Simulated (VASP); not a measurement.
# SiC in VASP: single point with PBE+D3(BJ)

Aim: the single point of SiC with PBE+D3(BJ).

Program: VASP 6.6.1. These are calculated values, not measurements. Logs are shortened: lines on timing, memory, paths and dates and some standing lists are left out, and cuts for length are marked.

## 1. The cell of the first run

The cell holds a slab with vacuum, 8 atoms: a = 6.183 Å, b = 6.183 Å, c = 21.100 Å, α = 90.00°, β = 90.00°, γ = 120.00°.

## 2. Single point, PBE+D3(BJ)

Contents of INCAR:

```
PREC = Accurate
ENCUT = 520
EDIFF = 1E-6
ISMEAR = 0
SIGMA = 0.04
LREAL = F
LASPH = T
NELM = 120
ALGO = Normal
ISIF = 2
LWAVE = F
LCHARG = T
LDIPOL = T
IDIPOL = 3
DIPOL = 0.5 0.5 0.646
GGA = PE
IVDW = 12
LELF = T
LVHAR = T
LVACPOTAV = T
NBANDS = 26
GGA_COMPAT = F
NELMDL = -8
```

Contents of KPOINTS:

```
Automatic mesh
0
Gamma
  6 6 1
```

Contents of POSCAR:

```
SiC
1.0
    0.0000000281      6.1825490789      0.0000000000
   -5.3542445765     -3.0912745151      0.0000000000
    0.0000000000      0.0000000000     21.1000000000
Si C
4 4
Direct
    0.1666666667      0.3333333333      0.6447355722
    0.1648411038      0.8316632625      0.6447106953
    0.6654987316      0.3328197883      0.6457636494
    0.6650154015      0.8334873858      0.6447366180
    0.3321518512      0.1649536385      0.6463075018
    0.3321833396      0.6661692906      0.6458704207
    0.8333778575      0.1673537052      0.6463379629
    0.8309756319      0.6661585651      0.6463134678
```

Potentials or basis: VASP PAW PBE potentials, release 64 (Si, C).

Launch:

```
> cat potpaw_PBE.64/Si/POTCAR potpaw_PBE.64/C/POTCAR > POTCAR
> mpirun -np 1 vasp_std > vasp.out
```

OUTCAR:

```text
PREC = Accurate
   ENCUT = 520
   EDIFF = 1E-6
   ISMEAR = 0
   LREAL = F
   LASPH = T
   NELM = 120
   ISIF = 2
   GGA = PE
   IVDW = 12
   NELMDL = -8
 IVDW          = 12

 ion  position               nearest neighbor table
   1  0.167  0.333  0.645-   6 1.78   7 1.78   5 1.79   3 3.09   2 3.09   4 3.09   4 3.10   2 3.10
                             3 3.10
   2  0.165  0.832  0.645-   6 1.78   5 1.78   8 1.79   3 3.09   1 3.09   4 3.09   4 3.10   1 3.10
                             3 3.10
   3  0.665  0.333  0.646-   8 1.78   7 1.78   5 1.78   1 3.09   4 3.09   2 3.09   2 3.10   4 3.10
                             1 3.10
   4  0.665  0.833  0.645-   6 1.78   8 1.78   7 1.79   3 3.09   1 3.09   2 3.09   2 3.10   1 3.10
                             3 3.10
   5  0.332  0.165  0.646-   2 1.78   3 1.78   1 1.79
   6  0.332  0.666  0.646-   4 1.78   1 1.78   2 1.78
   7  0.833  0.167  0.646-   1 1.78   3 1.78   4 1.79
   8  0.831  0.666  0.646-   4 1.78   3 1.78   2 1.79

  LATTYP: Found a hexagonal cell.
 ALAT       =     6.1825490789
 C/A-ratio  =     3.4128317836

  Lattice vectors:

 A1 = (   0.0000000281,   6.1825490789,   0.0000000000)
 A2 = (  -5.3542445765,  -3.0912745151,   0.0000000000)
 A3 = (   0.0000000000,   0.0000000000,  21.1000000000)

Analysis of symmetry for initial positions (statically):
=====================================================================
 Subroutine PRICEL returns:
 Original cell was already a primitive cell.

 Routine SETGRP: Setting up the symmetry group for a
 hexagonal supercell.

 Subroutine GETGRP returns: Found  1 space group operations
 (whereof  1 operations were pure point group operations)
 out of a pool of 24 trial point group operations.

The static configuration has the point symmetry C_1 .

Analysis of symmetry for dynamics (positions and initial velocities):
=====================================================================
 Subroutine PRICEL returns:
 Original cell was already a primitive cell.

 Routine SETGRP: Setting up the symmetry group for a
 hexagonal supercell.

 Subroutine GETGRP returns: Found  1 space group operations
 (whereof  1 operations were pure point group operations)
 out of a pool of 24 trial point group operations.

The dynamic configuration has the point symmetry C_1 .

 Subroutine INISYM returns: Found  1 space group operations
 (whereof  1 operations are pure point group operations),
 and found     1 'primitive' translations

----------------------------------------------------------------------------------------

                                     Primitive cell

  volume of cell :     698.4708

  direct lattice vectors                    reciprocal lattice vectors
     0.000000028  6.182549079  0.000000000    -0.093383855  0.161745583  0.000000000
    -5.354244577 -3.091274515  0.000000000    -0.186767711  0.000000001  0.000000000
     0.000000000  0.000000000 21.100000000     0.000000000  0.000000000  0.047393365

  length of vectors
     6.182549079  6.182549079 21.100000000     0.186767711  0.186767711  0.047393365

  position of ions in fractional coordinates (direct lattice)
     0.166666667  0.333333333  0.644735572
     0.164841104  0.831663263  0.644710695
     0.665498732  0.332819788  0.645763649
     0.665015401  0.833487386  0.644736618
     0.332151851  0.164953639  0.646307502
     0.332183340  0.666169291  0.645870421
     0.833377857  0.167353705  0.646337963
     0.830975632  0.666158565  0.646313468

  ion indices of the primitive-cell ions
   primitive index   ion index
                 1           1
                 2           2
                 3           3
                 4           4
                 5           5
                 6           6
                 7           7
                 8           8

----------------------------------------------------------------------------------------

 KPOINTS: Automatic mesh

Automatic generation of k-mesh.
 Grid dimensions read from file:
 generate k-points for:    6    6    1

 Generating k-lattice:

  Cartesian coordinates                     Fractional coordinates (reciprocal lattice)
    -0.015563976  0.026957597  0.000000000     0.166666667  0.000000000  0.000000000
    -0.031127952  0.000000000  0.000000000     0.000000000  0.166666667  0.000000000
     0.000000000  0.000000000  0.047393365     0.000000000  0.000000000  1.000000000

  Length of vectors
     0.031127952  0.031127952  0.047393365

  Shift w.r.t. Gamma in fractional coordinates (k-lattice)
     0.000000000  0.000000000  0.000000000

 Subroutine IBZKPT returns following result:
 ===========================================

 Found     20 irreducible k-points:

 Following reciprocal coordinates:
            Coordinates               Weight
  0.000000  0.000000  0.000000      1.000000
  0.166667  0.000000  0.000000      2.000000
  0.000000  0.166667  0.000000      2.000000
 -0.166667  0.166667  0.000000      2.000000
  0.333333  0.000000  0.000000      2.000000
  0.000000  0.333333  0.000000      2.000000
[... 12 lines left out ...]
  0.500000 -0.166667  0.000000      2.000000
  0.333333  0.333333  0.000000      2.000000
   k-points           NKPTS =     20   k-points in BZ     NKDIM =     20   number of bands    NBANDS=     26
   number of dos      NEDOS =    301   number of ions     NIONS =      8
   total plane-waves  NPLWV = 368640
   dimension x,y,z NGX =    48 NGY =   48 NGZ =  160
   dimension x,y,z NGXF=    96 NGYF=   96 NGZF=  320
   ions per type =               4   4
   NGX,Y,Z   is equivalent  to a cutoff of  12.91, 12.91, 12.61 a.u.
   NGXF,Y,Z  is equivalent  to a cutoff of  25.81, 25.81, 25.21 a.u.
 SYSTEM =  unknown system
   PREC   = accura    normal or accurate (medium, high low for compatibility)
   ISTART =      0    job   : 0-new  1-cont  2-samecut
   ICHARG =      2    charge: 1-file 2-atom 10-const
   ISPIN  =      1    spin polarized calculation?
   LNONCOLLINEAR =      F non collinear calculations
   LSORBIT =      F    spin-orbit coupling
   LASPH  =      T    aspherical Exc in radial PAW
   ENCUT  =  520.0 eV  38.22 Ry    6.18 a.u.  11.50 11.50 39.23*2*pi/ulx,y,z
   NELM   =    120;   NELMIN=  2; NELMDL= -8     # of ELM steps
   EDIFF  = 0.1E-05   stopping-criterion for ELM
   LREAL  =      F    real-space projection
   EDIFFG = 0.1E-04   stopping-criterion for IOM
   NSW    =      0    number of steps for IOM
   IBRION =     -1    ionic relax: 0-MD 1-quasi-New 2-CG
   NFREE  =      0    steps in history (QN), initial steepest desc. (CG)
   ISIF   =      2    stress and relaxation
   ISYM   =      2    0-nonsym 1-usesym 2-fastsym
   POTIM  = 0.5000    time-step for ionic-motion
   TEBEG  =    0.0;   TEEND  =   0.0 temperature during run
   PSTRESS=    0.0 pullay stress
   NELECT =      32.0000    total number of electrons
   NUPDOWN=      -1.0000    fix difference up-down
   EMIN   =  10.00;   EMAX   =-10.00  energy-range for DOS
   EFERMI =   0.00;   METHOD = LEGACY
   ISMEAR =     0;   SIGMA  =   0.04  broadening in eV -4-tet -1-fermi 0-gaus
   EFERMI_NEDOS =   21; number of points for ismear=-14 and -15
   IALGO  =     38    algorithm
   IMIX   =      4    mixing-type and parameters
     AMIX     =   0.40;   BMIX     =  1.00
     AMIX_MAG =   1.60;   BMIX_MAG =  1.00
  volume/ion in A,a.u.               =      87.31       589.19
  Fermi-wavevector in a.u.,A,eV,Ry     =   0.585790  1.106983  4.668841  0.343150
  Thomas-Fermi vector in A             =   1.632018
   LORBIT       =      0    0 simple, 1 ext, 2 COOP (PROOUT), +10 PAW based schemes
   GGA     = PE    functional components
   LHFCALC =     F    Hartree Fock is set to
   AEXX    =    0.0000 exact exchange contribution
   IVDW    =    12    specifies the selected vdW correction
   LEPSILON=     F    determine dielectric tensor
   LRPA    =     F    only Hartree local field effects (RPA)
 non-spin polarized calculation
 Gauss-broadening in eV      SIGMA  =   0.04
  energy-cutoff  :      520.00
  volume of cell :      698.47
 maximum number of plane-waves:     18859
 NGX is ok and might be reduce to    48
   NGX = 23   NGY = 23   NGZ = 79

 dipolmoment           0.000000      0.000000     -0.000003 electrons x Angstroem

 number of electron      32.0000001 magnetization

 dipolmoment           0.000000      0.000000      0.024019 electrons x Angstroem

 Free energy of the ion-electron system (eV)
  ---------------------------------------------------
  ext. energy  EPLUGINS =         0.00000000
  ---------------------------------------------------
  free energy    TOTEN  =       -56.20375680 eV

  energy without entropy =      -56.20375680  energy(sigma->0) =      -56.20375680

 E-fermi :  -3.2868     XC(G=0):  -2.0705

 val. band max:       -3.4606345103   @ k =   0.3333   0.3333   0.0000
 cond. band min:      -0.9275469178   @ k =   0.0000   0.0000   0.0000
 fundamental gap:      2.5330875924
 Fermi energy:        -3.2867818146

 k-point     1 :       0.0000    0.0000    0.0000
  band No.  band energies     occupation
      1     -17.1619      2.00000
      2     -14.2229      2.00000
      3     -14.1913      2.00000
      4     -14.1912      2.00000
      5     -11.3508      2.00000
      6     -11.3508      2.00000
[... 18 lines left out ...]
     25       1.5993      0.00000
     26       2.2880      0.00000

 k-point     2 :       0.1667    0.0000    0.0000
  band No.  band energies     occupation
      1     -17.0473      2.00000
      2     -14.6408      2.00000
      3     -14.2746      2.00000
      4     -14.2547      2.00000
      5     -11.1161      2.00000
      6     -11.1002      2.00000
[... 18 lines left out ...]
     25       1.7494      0.00000
[... 492 lines left out ...]
     25       2.5538      0.00000
     26       2.8279      0.00000

 k-point    20 :       0.3333    0.3333    0.0000
  band No.  band energies     occupation
      1     -15.8542      2.00000
      2     -15.8295      2.00000
      3     -15.8222      2.00000
      4     -13.6093      2.00000
      5     -10.7177      2.00000
      6      -9.1216      2.00000
[... 18 lines left out ...]
     25       3.0183      0.00000
     26       3.0213      0.00000

------------------------ aborting loop because EDIFF is reached ----------------------------------------

 Edisp (eV)   -0.97671

 E8    (eV) :    -0.3873

  FORCE on cell =-STRESS in cart. coord.  units (eV):
  Direction    XX          YY          ZZ          XY          YZ          ZX
  --------------------------------------------------------------------------------------
  -------------------------------------------------------------------------------------
  Total      -0.08775    -0.08794    -0.04493     0.00006     0.00003     0.00010
  in kB      -0.20128    -0.20172    -0.10306     0.00014     0.00006     0.00022
  external pressure =       -0.17 kB  Pullay stress =        0.00 kB

 VOLUME and BASIS-vectors are now :
 -----------------------------------------------------------------------------
  energy-cutoff  :      520.00
  volume of cell :      698.47
      direct lattice vectors                 reciprocal lattice vectors
     0.000000028  6.182549079  0.000000000    -0.093383855  0.161745583  0.000000000
    -5.354244577 -3.091274515  0.000000000    -0.186767711  0.000000001  0.000000000
     0.000000000  0.000000000 21.100000000     0.000000000  0.000000000  0.047393365

 POSITION                                       TOTAL-FORCE (eV/Angst)
 -----------------------------------------------------------------------------------
     -1.78475      0.00000     13.60392         0.127267      0.019493      0.180151
     -4.45293     -1.55176     13.60340        -0.046869     -0.119543      0.183159
     -1.78200      3.08564     13.62561         0.000711      0.000033      0.035983
     -4.46270      1.53495     13.60394        -0.080878      0.100193      0.180199
     -0.88320      1.54363     13.63709        -0.074899     -0.060710     -0.142423
     -3.56683     -0.00557     13.62787         0.000524     -0.000805     -0.151165
     -0.89605      4.63506     13.63773         0.090697     -0.034381     -0.143166
     -3.56678      3.07827     13.63721        -0.016554      0.095722     -0.142739
 -----------------------------------------------------------------------------------
    total drift:                               -0.000064      0.000133      0.000063

  FREE ENERGIE OF THE ION-ELECTRON SYSTEM (eV)
  ---------------------------------------------------
  free  energy   TOTEN  =       -57.1804698669 eV

  energy  without entropy=      -57.1804698669  energy(sigma->0) =      -57.18046987

 vacuum level on the upper side and lower side of the slab         1.633         1.502
```

It took 15 min on 1 thread of Oxide Virtual Turin-like, shared host; peak memory 0.82 GiB.

What came out:

| Item | Value |
| --- | --- |
| Free energy | -57.1805 eV |
| Largest force | 0.224 eV/Å |
| Band gap on the k mesh | 2.53 eV |
| Dispersion energy per atom | -0.122 eV |

Forces on the atoms (eV/Å):
```
Si   0.127  0.019  0.180
Si  -0.047 -0.120  0.183
Si   0.001  0.000  0.036
Si  -0.081  0.100  0.180
C   -0.075 -0.061 -0.142
C    0.001 -0.001 -0.151
C    0.091 -0.034 -0.143
C   -0.017  0.096 -0.143
```
